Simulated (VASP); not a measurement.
# Li (P6_3/mmc) in VASP: single point with LDA

Aim: the single point of Li with LDA.

All numbers are computed with VASP 6.6.1; they aren't measurements. Logs are shortened: lines on timing, memory, paths and dates and some standing lists are left out, and cuts for length are marked.

**1. The cell of the first run**

It takes space group P6_3/mmc (No. 194, hexagonal). Conventional cell: a = 3.034 Å, b = 3.034 Å, c = 10.216 Å, α = 90.00°, β = 90.00°, γ = 120.00°. Within 4.0 Å of Li (site symmetry -3m) lie 12 Li at 3.03 to 3.10 Å. Li (site symmetry -6m2) has 12 Li at 3.03 to 3.10 Å within 4.0 Å.

This isn't the form of Li at room conditions, which is bcc.

**2. Single point, LDA**

INCAR

```
PREC     = Accurate       # precision mode
ENCUT    = 750            # plane-wave cutoff, eV
EDIFF    = 1E-6           # SCF threshold, eV
ISMEAR   = -1             # smearing method
SIGMA    = 0.1            # smearing width, eV
LREAL    = False          # projectors in reciprocal space
LASPH    = True           # aspherical terms in the spheres
NELM     = 120            # most SCF steps
ALGO     = Normal         # electronic algorithm
ISIF     = 2              # what is computed and relaxed
LWAVE    = False          # write WAVECAR
LCHARG   = False          # write CHGCAR
GGA      = CA             # functional
NBANDS   = 14             # bands
GGA_COMPAT= False
```

KPOINTS

```
Automatic mesh
0
Gamma
  8 8 2
```

POSCAR

```
Li
1.0
    3.0343860000      0.0000000000      0.0000000000
   -1.5171930000      2.6278553609      0.0000000000
    0.0000000000      0.0000000000     10.2162080000
Li
4
Direct
    0.0000000000      0.0000000000      0.0000000000
    0.0000000000      0.0000000000      0.5000000000
    0.3333333333      0.6666666667      0.2500000000
    0.6666666667      0.3333333333      0.7500000000
```

Potentials or basis: VASP PAW LDA potentials, release 64 (Li_sv).

Launch:

```console
> cat potpaw_LDA.64/Li_sv/POTCAR > POTCAR
> mpirun -np 1 vasp_std > vasp.out
```

OUTCAR:

```text
PREC = Accurate
   ENCUT = 750
   EDIFF = 1E-6
   ISMEAR = -1
   LREAL = False
   LASPH = True
   NELM = 120
   ISIF = 2
   GGA = CA

 ion  position               nearest neighbor table
   1  0.000  0.000  0.000-
   2  0.000  0.000  0.500-
   3  0.333  0.667  0.250-
   4  0.667  0.333  0.750-

  LATTYP: Found a hexagonal cell.
 ALAT       =     3.0343860000
 C/A-ratio  =     3.3668122645

  Lattice vectors:

 A1 = (   3.0343860000,   0.0000000000,   0.0000000000)
 A2 = (  -1.5171930000,   2.6278553609,   0.0000000000)
 A3 = (   0.0000000000,   0.0000000000,  10.2162080000)

Analysis of symmetry for initial positions (statically):
=====================================================================
 Subroutine PRICEL returns:
 Original cell was already a primitive cell.

 Routine SETGRP: Setting up the symmetry group for a
 hexagonal supercell.

 Subroutine GETGRP returns: Found 24 space group operations
 (whereof 12 operations were pure point group operations)
 out of a pool of 24 trial point group operations.

The static configuration has the point symmetry D_3d.
 The point group associated with its full space group is D_6h.

Analysis of symmetry for dynamics (positions and initial velocities):
=====================================================================
 Subroutine PRICEL returns:
 Original cell was already a primitive cell.

 Routine SETGRP: Setting up the symmetry group for a
 hexagonal supercell.

 Subroutine GETGRP returns: Found 24 space group operations
 (whereof 12 operations were pure point group operations)
 out of a pool of 24 trial point group operations.

The dynamic configuration has the point symmetry D_3d.
 The point group associated with its full space group is D_6h.

 Subroutine INISYM returns: Found 24 space group operations
 (whereof 12 operations are pure point group operations),
 and found     1 'primitive' translations

----------------------------------------------------------------------------------------

                                     Primitive cell

  volume of cell :      81.4633

  direct lattice vectors                    reciprocal lattice vectors
[... 91 lines left out ...]
   NFREE  =      0    steps in history (QN), initial steepest desc. (CG)
   ISIF   =      2    stress and relaxation
   ISYM   =      2    0-nonsym 1-usesym 2-fastsym
   POTIM  = 0.5000    time-step for ionic-motion
   TEBEG  =    0.0;   TEEND  =   0.0 temperature during run
   PSTRESS=    0.0 pullay stress
   NELECT =      12.0000    total number of electrons
   NUPDOWN=      -1.0000    fix difference up-down
   EMIN   =  10.00;   EMAX   =-10.00  energy-range for DOS
   EFERMI =   0.00;   METHOD = LEGACY
   ISMEAR =    -1;   SIGMA  =   0.10  broadening in eV -4-tet -1-fermi 0-gaus
   EFERMI_NEDOS =   21; number of points for ismear=-14 and -15
   IALGO  =     38    algorithm
   IMIX   =      4    mixing-type and parameters
     AMIX     =   0.40;   BMIX     =  1.00
     AMIX_MAG =   1.60;   BMIX_MAG =  1.00
  volume/ion in A,a.u.               =      20.37       137.44
  Fermi-wavevector in a.u.,A,eV,Ry     =   0.864599  1.633855 10.170775  0.747531
  Thomas-Fermi vector in A             =   1.982719
   LORBIT       =      0    0 simple, 1 ext, 2 COOP (PROOUT), +10 PAW based schemes
   GGA     = CA    functional components
   LHFCALC =     F    Hartree Fock is set to
   AEXX    =    0.0000 exact exchange contribution
   IVDW    =     0    specifies the selected vdW correction
   LEPSILON=     F    determine dielectric tensor
   LRPA    =     F    only Hartree local field effects (RPA)
 non-spin polarized calculation
  energy-cutoff  :      750.00
  volume of cell :       81.46
 maximum number of plane-waves:      3830
 NGX is ok and might be reduce to    28

 number of electron      12.0000010 magnetization

 Free energy of the ion-electron system (eV)
  ---------------------------------------------------
  ext. energy  EPLUGINS =         0.00000000
  ---------------------------------------------------
  free energy    TOTEN  =        -8.19044029 eV

  energy without entropy =       -8.11322911  energy(sigma->0) =       -8.15183470

 E-fermi :   0.5049     XC(G=0):  -7.1315

 val. band max:        0.4811028951   @ k =   0.2500  -0.0000   0.5000
 cond. band min:       0.5091542305   @ k =   0.3750   0.1250   0.5000
 fundamental gap:      0.0280513354
 Fermi energy:         0.5049212234

 k-point     1 :       0.0000    0.0000    0.0000
  band No.  band energies     occupation
      1     -45.0446      2.00000
      2     -45.0360      2.00000
      3     -45.0356      2.00000
      4     -45.0270      2.00000
      5      -2.9123      2.00000
      6      -1.8619      2.00000
      7      -1.8612      2.00000
      8       0.4100      1.44188
      9       3.2802      0.00000
     10       8.0307      0.00000
     11       8.0335      0.00000
     12      13.2183      0.00000
     13      13.2184      0.00000
     14      13.7771      0.00000
[... 309 lines left out ...]
      1     -45.0205      2.00000
      2     -45.0205      2.00000
      3     -45.0188      2.00000
      4     -45.0188      2.00000
      5       1.7075      0.00001
      6       1.7075      0.00001
      7       2.4799      0.00000
      8       2.4799      0.00000
      9       3.9571      0.00000
     10       3.9571      0.00000
     11       4.5870      0.00000
     12       4.5870      0.00000
     13       6.7951      0.00000
     14       6.7951      0.00000

------------------------ aborting loop because EDIFF is reached ----------------------------------------

  FORCE on cell =-STRESS in cart. coord.  units (eV):
  Direction    XX          YY          ZZ          XY          YZ          ZX
  --------------------------------------------------------------------------------------
  -------------------------------------------------------------------------------------
  Total       -0.3482869     -0.3482869     -0.8583652      0.0000000      0.0000000      0.0000000
  in kB       -6.8499243     -6.8499243    -16.8818753      0.0000000      0.0000000      0.0000000
  external PRESSURE =     -10.1939080 kB  Pullay stress =       0.0000000 kB

 VOLUME and BASIS-vectors are now :
 -----------------------------------------------------------------------------
  energy-cutoff  :      750.00
  volume of cell :       81.46
      direct lattice vectors                 reciprocal lattice vectors
     3.034386000  0.000000000  0.000000000     0.329555963  0.190269224  0.000000000
    -1.517193000  2.627855361  0.000000000     0.000000000  0.380538448  0.000000000
     0.000000000  0.000000000 10.216208000     0.000000000  0.000000000  0.097883677

 POSITION                                       TOTAL-FORCE (eV/Angst)
 -----------------------------------------------------------------------------------
      0.00000      0.00000      0.00000         0.000000      0.000000     -0.000000
      0.00000      0.00000      5.10810         0.000000      0.000000     -0.000000
     -0.00000      1.75190      2.55405         0.000000     -0.000000      0.000000
      1.51719      0.87595      7.66216        -0.000000      0.000000     -0.000000
 -----------------------------------------------------------------------------------
    total drift:                                0.000000     -0.000000      0.000000

  FREE ENERGIE OF THE ION-ELECTRON SYSTEM (eV)
  ---------------------------------------------------
  free  energy   TOTEN  =        -8.1904402896 eV

  energy  without entropy=       -8.1132291102  energy(sigma->0) =       -8.15183470
```

stdout:

```text
POSCAR found type information on POSCAR Li
 POSCAR found :  1 types and       4 ions
 scaLAPACK will be used
 LDA part: xc-table for (Slater(with rela. corr.)+CA(PZ))
 , standard interpolation
 POSCAR, INCAR and KPOINTS ok, starting setup
 FFT: planning ... GRIDC
 FFT: planning ... GRID_SOFT
 FFT: planning ... GRID
 WAVECAR not read
 entering main loop
```

It took 36 s on 1 thread of Intel Xeon 8481C, shared host; peak memory 0.21 GiB.

Results:

| Item | Value |
| --- | --- |
| Free energy | -8.1904 eV |
| Pressure | -1.0 GPa |
| Band gap on the k mesh | zero (bands 6 and 7 overlap by 3.84 eV) |

The gap in the log of VASP goes by the Fermi energy; the results here count the filled bands.